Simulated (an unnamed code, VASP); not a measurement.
## Two plane-wave programs on MgSnO2

```
CELL_PARAMETERS angstrom
-1.93677 1.93677 4.70151
1.93677 -1.93677 4.70151
1.93677 1.93677 -4.70151
ATOMIC_POSITIONS crystal
Mg 0.57785 0.57785 0.00000
Sn 0.90063 0.90063 0.00000
O 0.01059 0.51059 0.50000
O 0.51059 0.01059 0.50000
```

Alike in both runs: functional PBE; k mesh 10 × 10 × 10; no spin polarisation.

The unnamed code relaxed the structure, and its values are those at the end. VASP's run is a single point on that final structure, the one shown.

|  | VASP | unnamed code |
| --- | --- | --- |
| version | VASP 6.6.1 | unnamed code |
| potentials or method | VASP PAW PBE potentials, release 64 (Mg, Sn_d, O) | scalar-relativistic, plane waves, PAW |
| plane-wave cutoff (eV) | 520 | 420 |
| occupations | gaussian, width 0.01 eV | fixed |
| valence electrons in the cell | 28 | 36 |

The unnamed code gave:

* gap on the k mesh at the Fermi level (eV): 1.82
* least direct gap on the mesh (eV): 2.03
* pressure (GPa): 0.0
* rms of the force components (eV/Å): 0.000

Task: Which values does VASP return?

Result: gap on the k mesh at the Fermi level (eV): 1.79; least direct gap on the mesh (eV): 2.00; pressure (GPa): 0.0; rms of the force components (eV/Å): 0.026.

VASP's potentials hold 28 valence electrons a cell and the unnamed code's 36, so a difference there can come from the potentials and not from the codes.

Cost of the runs:

|  | unnamed code | VASP |
| --- | --- | --- |
| wall time | 26 s | not given |
| run on | 3 threads | 1 core |
| processor | Intel Xeon at 2.7 GHz | Intel Xeon 8259CL |
| launch command | `dft run input.yaml --threads 3 --pin off --max-ram 7680MiB --backend cpu --events-out ev --progress --plain --runs-dir out` | `mpirun -np 1 vasp_std > vasp.out` |

Each time is that of a single run on a shared host, so it is rough. The unnamed code's time covers its whole relaxation, of 3 steps. The unnamed code was a development build. These times show the scale of the cost.
